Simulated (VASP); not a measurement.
# CoSn3 (Cmce) in VASP: single point with PBEsol

Aim: the single point of CoSn3 with PBEsol.

Everything below comes from runs of VASP 6.6.1. Logs are shortened: lines on timing, memory, paths and dates and some standing lists are left out, and cuts for length are marked.

## 1. The cell of the first run

Symmetry: Cmce, No. 64, orthorhombic system. Conventional cell: a = 16.172 Å, b = 6.010 Å, c = 6.041 Å, α = 90.00°, β = 90.00°, γ = 90.00°. Within 3.4 Å of Co (site symmetry 2) lie 8 Sn at 2.60 to 2.63 Å and 1 Co at 2.62 Å. Within 3.4 Å of Sn (site symmetry m) lie 4 Co at 2.60 to 2.61 Å and 11 Sn at 2.79 to 3.39 Å. Within 3.6 Å of Sn (site symmetry 1) lie 2 Co at 2.60 to 2.63 Å and 10 Sn at 2.84 to 3.53 Å.

## 2. Single point, PBEsol (18.35 Å³/atom)

Contents of INCAR:

```
SYSTEM = CoSn3
PREC = Accurate
ENCUT = 520
EDIFF = 1E-7
ISMEAR = 0
SIGMA = 0.1
LREAL = Auto
LASPH = .TRUE.
NELM = 80
ALGO = Fast
ISIF = 2
LWAVE = .FALSE.
LCHARG = .FALSE.
GGA = PS
NBANDS = 116
KPAR = 4
```

Contents of KPOINTS:

```
Automatic mesh
0
G
  6 6 6
  0 0 0
```

Contents of POSCAR:

```
CoSn3
1.0
    8.0861768358     -3.0049460984      0.0000000000
    8.0861768358      3.0049460984      0.0000000000
    0.0000000000      0.0000000000      6.0407269907
Co Sn
4 12
Direct
    0.4189106775      0.4189106775      0.0000000000
    0.9189106775      0.9189106775      0.5000000000
    0.5810893225      0.5810893225      0.0000000000
    0.0810893225      0.0810893225      0.5000000000
    0.8362701405      0.1637298595      0.1638593644
    0.3362701405      0.6637298595      0.3361406356
    0.6637298595      0.3362701405      0.6638593644
    0.1637298595      0.8362701405      0.8361406356
    0.0120582607      0.6545088337      0.1756621749
    0.5120582607      0.1545088337      0.3243378251
    0.1545088337      0.5120582607      0.6756621749
    0.6545088337      0.0120582607      0.8243378251
    0.3454911663      0.9879417393      0.1756621749
    0.8454911663      0.4879417393      0.3243378251
    0.4879417393      0.8454911663      0.6756621749
    0.9879417393      0.3454911663      0.8243378251
```

Potentials or basis: VASP PAW PBE potentials, release 64 (Co, Sn_d).

Started as:

```sh
cat potpaw_PBE.64/Co/POTCAR potpaw_PBE.64/Sn_d/POTCAR > POTCAR
mpirun -np 4 vasp_std > vasp.out
```

OUTCAR:

```text
SYSTEM = CoSn3
   PREC = Accurate
   ENCUT = 520
   EDIFF = 1E-7
   ISMEAR = 0
   LREAL = Auto
   LASPH = .TRUE.
   NELM = 80
   ISIF = 2
   GGA = PS

 ion  position               nearest neighbor table
   1  0.419  0.419  0.000-   9 2.60  12 2.60   5 2.60   8 2.60   7 2.61   6 2.61   3 2.62  11 2.63
                            10 2.63
   2  0.919  0.919  0.500-  10 2.60  11 2.60   6 2.60   7 2.60   5 2.61   8 2.61   4 2.62   9 2.63
                            12 2.63
   3  0.581  0.581  0.000-  13 2.60  16 2.60   5 2.60   8 2.60   7 2.61   6 2.61   1 2.62  15 2.63
                            14 2.63
   4  0.081  0.081  0.500-  14 2.60  15 2.60   6 2.60   7 2.60   5 2.61   8 2.61   2 2.62  13 2.63
                            16 2.63
   5  0.836  0.164  0.164-   1 2.60   3 2.60   2 2.61   4 2.61   8 2.79  10 3.02  14 3.02   6 3.18
                             6 3.18   7 3.19   7 3.19  16 3.39  12 3.39   9 3.39  13 3.39
   6  0.336  0.664  0.336-   2 2.60   4 2.60   3 2.61   1 2.61   7 2.79   9 3.02  13 3.02   5 3.18
                             5 3.18   8 3.19   8 3.19  15 3.39  11 3.39  10 3.39  14 3.39
   7  0.664  0.336  0.664-   2 2.60   4 2.60   3 2.61   1 2.61   6 2.79  12 3.02  16 3.02   8 3.18
                             8 3.18   5 3.19   5 3.19  10 3.39  14 3.39  15 3.39  11 3.39
   8  0.164  0.836  0.836-   1 2.60   3 2.60   2 2.61   4 2.61   5 2.79  11 3.02  15 3.02   7 3.18
                             7 3.18   6 3.19   6 3.19   9 3.39  13 3.39  16 3.39  12 3.39
   9  0.012  0.655  0.176-   1 2.60   2 2.63  14 2.84   6 3.02  12 3.02  10 3.14  10 3.14  11 3.14
                            11 3.14   8 3.39   5 3.39  16 3.53
  10  0.512  0.155  0.324-   2 2.60   1 2.63  13 2.84   5 3.02  11 3.02   9 3.14   9 3.14  12 3.14
                            12 3.14   7 3.39   6 3.39  15 3.53
  11  0.155  0.512  0.676-   2 2.60   1 2.63  16 2.84   8 3.02  10 3.02  12 3.14  12 3.14   9 3.14
                             9 3.14   6 3.39   7 3.39  14 3.53
  12  0.655  0.012  0.824-   1 2.60   2 2.63  15 2.84   7 3.02   9 3.02  11 3.14  11 3.14  10 3.14
                            10 3.14   5 3.39   8 3.39  13 3.53
  13  0.345  0.988  0.176-   3 2.60   4 2.63  10 2.84   6 3.02  16 3.02  14 3.14  14 3.14  15 3.14
                            15 3.14   8 3.39   5 3.39  12 3.53
  14  0.845  0.488  0.324-   4 2.60   3 2.63   9 2.84   5 3.02  15 3.02  13 3.14  13 3.14  16 3.14
                            16 3.14   7 3.39   6 3.39  11 3.53
  15  0.488  0.845  0.676-   4 2.60   3 2.63  12 2.84   8 3.02  14 3.02  16 3.14  16 3.14  13 3.14
                            13 3.14   6 3.39   7 3.39  10 3.53
  16  0.988  0.345  0.824-   3 2.60   4 2.63  11 2.84   7 3.02  13 3.02  15 3.14  15 3.14  14 3.14
                            14 3.14   5 3.39   8 3.39   9 3.53

  LATTYP: Found a base centered orthorhombic cell.
 ALAT       =     6.0098921968
 B/A-ratio  =     2.6909557014
 C/A-ratio  =     1.0051306734

  Lattice vectors:

 A1 = (  -8.0861768358,  -3.0049460984,   0.0000000000)
 A2 = (   8.0861768358,  -3.0049460984,   0.0000000000)
 A3 = (   0.0000000000,   0.0000000000,   6.0407269907)

Analysis of symmetry for initial positions (statically):
=====================================================================
 Subroutine PRICEL returns:
 Original cell was already a primitive cell.

 Routine SETGRP: Setting up the symmetry group for a
 base centered orthorhombic supercell.

 Subroutine GETGRP returns: Found  8 space group operations
 (whereof  4 operations were pure point group operations)
 out of a pool of  8 trial point group operations.

The static configuration has the point symmetry C_2h.
 The point group associated with its full space group is D_2h.

Analysis of symmetry for dynamics (positions and initial velocities):
=====================================================================
 Subroutine PRICEL returns:
 Original cell was already a primitive cell.

 Routine SETGRP: Setting up the symmetry group for a
 base centered orthorhombic supercell.

 Subroutine GETGRP returns: Found  8 space group operations
 (whereof  4 operations were pure point group operations)
 out of a pool of  8 trial point group operations.

The dynamic configuration has the point symmetry C_2h.
 The point group associated with its full space group is D_2h.

 Subroutine INISYM returns: Found  8 space group operations
 (whereof  4 operations are pure point group operations),
 and found     1 'primitive' translations

----------------------------------------------------------------------------------------

                                     Primitive cell

  volume of cell :     293.5615

  direct lattice vectors                    reciprocal lattice vectors
     8.086176836 -3.004946098  0.000000000     0.061833919 -0.166392336  0.000000000
     8.086176836  3.004946098  0.000000000     0.061833919  0.166392336  0.000000000
     0.000000000  0.000000000  6.040726991     0.000000000  0.000000000  0.165542989

  length of vectors
     8.626468389  8.626468389  6.040726991     0.177510120  0.177510120  0.165542989

  position of ions in fractional coordinates (direct lattice)
     0.418910678  0.418910678  0.000000000
     0.918910678  0.918910678  0.500000000
     0.581089322  0.581089322  0.000000000
     0.081089322  0.081089322  0.500000000
     0.836270140  0.163729860  0.163859364
     0.336270140  0.663729860  0.336140636
[... 8 lines left out ...]
     0.487941739  0.845491166  0.675662175
     0.987941739  0.345491166  0.824337825

  ion indices of the primitive-cell ions
   primitive index   ion index
                 1           1
                 2           2
                 3           3
                 4           4
                 5           5
                 6           6
[... 8 lines left out ...]
                15          15
                16          16

----------------------------------------------------------------------------------------

 KPOINTS: Automatic mesh

Automatic generation of k-mesh.
 Grid dimensions read from file:
 generate k-points for:    6    6    6

 Generating k-lattice:

  Cartesian coordinates                     Fractional coordinates (reciprocal lattice)
     0.010305653 -0.027732056  0.000000000     0.166666667 -0.000000000  0.000000000
     0.010305653  0.027732056  0.000000000    -0.000000000  0.166666667  0.000000000
     0.000000000  0.000000000  0.027590498     0.000000000  0.000000000  0.166666667

  Length of vectors
     0.029585020  0.029585020  0.027590498

  Shift w.r.t. Gamma in fractional coordinates (k-lattice)
     0.000000000  0.000000000  0.000000000

 Subroutine IBZKPT returns following result:
 ===========================================

 Found     52 irreducible k-points:

 Following reciprocal coordinates:
            Coordinates               Weight
  0.000000  0.000000  0.000000      1.000000
  0.166667  0.000000  0.000000      4.000000
  0.333333  0.000000  0.000000      4.000000
  0.500000  0.000000  0.000000      2.000000
  0.166667  0.166667  0.000000      2.000000
  0.333333  0.166667  0.000000      4.000000
[... 16 lines left out ...]
  0.333333  0.333333  0.166667      4.000000
  0.500000  0.333333  0.166667      8.000000
 [... further k-points ...]
   k-points           NKPTS =     52   k-points in BZ     NKDIM =     52   number of bands    NBANDS=    116
   number of dos      NEDOS =    301   number of ions     NIONS =     16
   total plane-waves  NPLWV = 196608
   dimension x,y,z NGX =    64 NGY =   64 NGZ =   48
   dimension x,y,z NGXF=   128 NGYF=  128 NGZF=   96
   ions per type =               4  12
   NGX,Y,Z   is equivalent  to a cutoff of  12.33, 12.33, 13.21 a.u.
   NGXF,Y,Z  is equivalent  to a cutoff of  24.67, 24.67, 26.42 a.u.
 SYSTEM =  CoSn3
   PREC   = accura    normal or accurate (medium, high low for compatibility)
   ISTART =      0    job   : 0-new  1-cont  2-samecut
   ICHARG =      2    charge: 1-file 2-atom 10-const
   ISPIN  =      1    spin polarized calculation?
   LNONCOLLINEAR =      F non collinear calculations
   LSORBIT =      F    spin-orbit coupling
   LASPH  =      T    aspherical Exc in radial PAW
   ENCUT  =  520.0 eV  38.22 Ry    6.18 a.u.  16.04 16.04 11.23*2*pi/ulx,y,z
   NELM   =     80;   NELMIN=  2; NELMDL= -5     # of ELM steps
   EDIFF  = 0.1E-06   stopping-criterion for ELM
   LREAL  =      T    real-space projection
   EDIFFG = 0.1E-05   stopping-criterion for IOM
   NSW    =      0    number of steps for IOM
   IBRION =     -1    ionic relax: 0-MD 1-quasi-New 2-CG
   NFREE  =      0    steps in history (QN), initial steepest desc. (CG)
   ISIF   =      2    stress and relaxation
   ISYM   =      2    0-nonsym 1-usesym 2-fastsym
   POTIM  = 0.5000    time-step for ionic-motion
   TEBEG  =    0.0;   TEEND  =   0.0 temperature during run
   PSTRESS=    0.0 pullay stress
   NELECT =     204.0000    total number of electrons
   NUPDOWN=      -1.0000    fix difference up-down
   EMIN   =  10.00;   EMAX   =-10.00  energy-range for DOS
   EFERMI =   0.00;   METHOD = LEGACY
   ISMEAR =     0;   SIGMA  =   0.10  broadening in eV -4-tet -1-fermi 0-gaus
   EFERMI_NEDOS =   21; number of points for ismear=-14 and -15
   IALGO  =     68    algorithm
   IMIX   =      4    mixing-type and parameters
     AMIX     =   0.40;   BMIX     =  1.00
     AMIX_MAG =   1.60;   BMIX_MAG =  1.00
  volume/ion in A,a.u.               =      18.35       123.82
  Fermi-wavevector in a.u.,A,eV,Ry     =   1.450057  2.740211 28.608512  2.102666
  Thomas-Fermi vector in A             =   2.567713
   LORBIT       =      0    0 simple, 1 ext, 2 COOP (PROOUT), +10 PAW based schemes
   GGA     = PS    functional components
   LHFCALC =     F    Hartree Fock is set to
   AEXX    =    0.0000 exact exchange contribution
   IVDW    =     0    specifies the selected vdW correction
   LEPSILON=     F    determine dielectric tensor
   LRPA    =     F    only Hartree local field effects (RPA)
 non-spin polarized calculation
 RMM-DIIS sequential band-by-band and
 Gauss-broadening in eV      SIGMA  =   0.10
  energy-cutoff  :      520.00
  volume of cell :      293.56
 maximum number of plane-waves:      7928
   NGX = 33   NGY = 33   NGZ = 23

 number of electron     204.0000014 magnetization

 Free energy of the ion-electron system (eV)
  ---------------------------------------------------
  ext. energy  EPLUGINS =         0.00000000
  ---------------------------------------------------
  free energy    TOTEN  =       -83.03420508 eV

  energy without entropy =      -83.01249203  energy(sigma->0) =      -83.02334856

 E-fermi :  11.0110     XC(G=0): -12.0191

 val. band max:       10.9973204433   @ k =   0.1667   0.0000   0.3333
 cond. band min:      11.0171947907   @ k =   0.1667   0.0000   0.1667
 fundamental gap:      0.0198743474
 Fermi energy:        11.0109793812

 k-point     1 :       0.0000    0.0000    0.0000
  band No.  band energies     occupation
      1     -10.5333      2.00000
      2     -10.5200      2.00000
      3     -10.5090      2.00000
      4     -10.4876      2.00000
      5     -10.4717      2.00000
      6     -10.4572      2.00000
[... 106 lines left out ...]
    113      13.8786      0.00000
    114      13.9898      0.00000

 k-point     2 :       0.1667    0.0000    0.0000
  band No.  band energies     occupation
      1     -10.5324      2.00000
      2     -10.5189      2.00000
      3     -10.5130      2.00000
      4     -10.4924      2.00000
      5     -10.4683      2.00000
      6     -10.4583      2.00000
[... 2566 lines left out ...]
 k-point    24 :       0.5000    0.3333    0.1667
  band No.  band energies     occupation
      1     -10.5280      2.00000
      2     -10.5225      2.00000
      3     -10.5106      2.00000
      4     -10.4872      2.00000
      5     -10.4691      2.00000
      6     -10.4577      2.00000
[... 106 lines left out ...]
    113      14.1979      0.00000
    114      14.7474      0.00000

 [... further k-points ...]

 [bands above 114 left out]

------------------------ aborting loop because EDIFF is reached ----------------------------------------

  FORCE on cell =-STRESS in cart. coord.  units (eV):
  Direction    XX          YY          ZZ          XY          YZ          ZX
  --------------------------------------------------------------------------------------
  -------------------------------------------------------------------------------------
  Total       19.7139812     19.5144045     19.4578518      0.0000000      0.0000000      0.0000000
  in kB      107.5934405    106.5042063    106.1955576      0.0000000      0.0000000      0.0000000
  external PRESSURE =     106.7644015 kB  Pullay stress =       0.0000000 kB

 VOLUME and BASIS-vectors are now :
 -----------------------------------------------------------------------------
  energy-cutoff  :      520.00
  volume of cell :      293.56
      direct lattice vectors                 reciprocal lattice vectors
     8.086176836 -3.004946098  0.000000000     0.061833919 -0.166392336  0.000000000
     8.086176836  3.004946098  0.000000000     0.061833919  0.166392336  0.000000000
     0.000000000  0.000000000  6.040726991     0.000000000  0.000000000  0.165542989

 POSITION                                       TOTAL-FORCE (eV/Angst)
 -----------------------------------------------------------------------------------
      6.77477      0.00000      0.00000        -0.011533      0.000000     -0.000000
     14.86095      0.00000      3.02036        -0.011533      0.000000     -0.000000
      9.39758      0.00000      0.00000         0.011533      0.000000     -0.000000
      1.31141      0.00000      3.02036         0.011533      0.000000     -0.000000
      8.08618     -2.02095      0.98983         0.000000      0.004437      0.015726
      8.08618      0.98400      2.03053         0.000000      0.004437     -0.015726
[... 8 lines left out ...]
     10.78237      1.07442      4.08149        -0.003223      0.003397     -0.008496
     10.78237     -1.93053      4.97960        -0.003223      0.003397      0.008496
 -----------------------------------------------------------------------------------
    total drift:                               -0.000000     -0.000000      0.000000

  FREE ENERGIE OF THE ION-ELECTRON SYSTEM (eV)
  ---------------------------------------------------
  free  energy   TOTEN  =       -83.0342050785 eV

  energy  without entropy=      -83.0124920330  energy(sigma->0) =      -83.02334856
```

It took 70 min on 4 MPI ranks of Oxide Virtual Turin-like, shared host; peak memory 1.2 GiB.

Results:

- Free energy: -83.0342 eV
- Pressure: 10.7 GPa
- Largest force: 0.016 eV/Å
- Band gap on the k mesh: zero (bands 102 and 103 overlap by 0.60 eV)

Forces on the atoms (eV/Å):
```
Co  -0.012  0.000  0.000
Co  -0.012  0.000  0.000
Co   0.012  0.000  0.000
Co   0.012  0.000  0.000
Sn   0.000  0.004  0.016
Sn   0.000  0.004 -0.016
Sn   0.000 -0.004  0.016
Sn   0.000 -0.004 -0.016
Sn   0.003 -0.003 -0.008
Sn   0.003 -0.003  0.008
Sn   0.003  0.003 -0.008
Sn   0.003  0.003  0.008
Sn  -0.003 -0.003 -0.008
Sn  -0.003 -0.003  0.008
Sn  -0.003  0.003 -0.008
Sn  -0.003  0.003  0.008
```

Stress tensor (GPa, compression positive):
```
10.76  0.00  0.00
 0.00 10.65  0.00
 0.00  0.00 10.62
```

Caveat: the cell stands under pressure; the PAW data sets were made with another functional, which shifts forces and pressure a little; spin-orbit coupling is left out, which moves the levels of the heavy elements; the run has no spin polarisation.
